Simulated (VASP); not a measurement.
Here is a VASP 6.6.1 calculation.

INCAR

```
ALGO = Normal ; EDIFF = 1E-6
ENCUT = 500 ; GGA = PS
GGA_COMPAT = False ; ISIF = 2
ISMEAR = -1 ; LASPH = True
LCHARG = True ; LELF = True
LREAL = False ; LVHAR = True
LWAVE = False ; NBANDS = 11
NELM = 120 ; PREC = Accurate
SIGMA = 0.1
```

Contents of KPOINTS:

```
k-points
0
Gamma
  4 4 4
```

The input POSCAR:

```
BP
1.0
    0.0000000000      2.2690000000      2.2690000000
    2.2690000000      0.0000000000      2.2690000000
    2.2690000000      2.2690000000      0.0000000000
B P
1 1
Direct
    0.0557500000      0.0082800000      0.9994500000
    0.2739700000      0.2327200000      0.2374900000
```

Potentials or basis: VASP PAW PBE potentials, release 64 (B, P).

The run is started by

```sh
$ cat potpaw_PBE.64/B/POTCAR potpaw_PBE.64/P/POTCAR > POTCAR
$ mpirun -np 1 vasp_std > vasp.out
```

(1) Estimate the pressure.

(2) Estimate the band gap on the k mesh.

(3) Estimate the largest force.

Results:

(1) 2.7 GPa.

(2) zero (band 4 reaches 8.44 eV, above the bottom of band 5 at 8.26 eV).

(3) 4.458 eV/Å.

Caveat: the k points lie up to 0.60 Å⁻¹ apart; the PAW data sets were made with another functional, which shifts forces and pressure a little.

The PBEsol single point behind this (2 atoms in its input) took 8.2 s of wall time on one MPI rank of AMD EPYC 7R43 (Zen 3). The host was shared with other jobs.
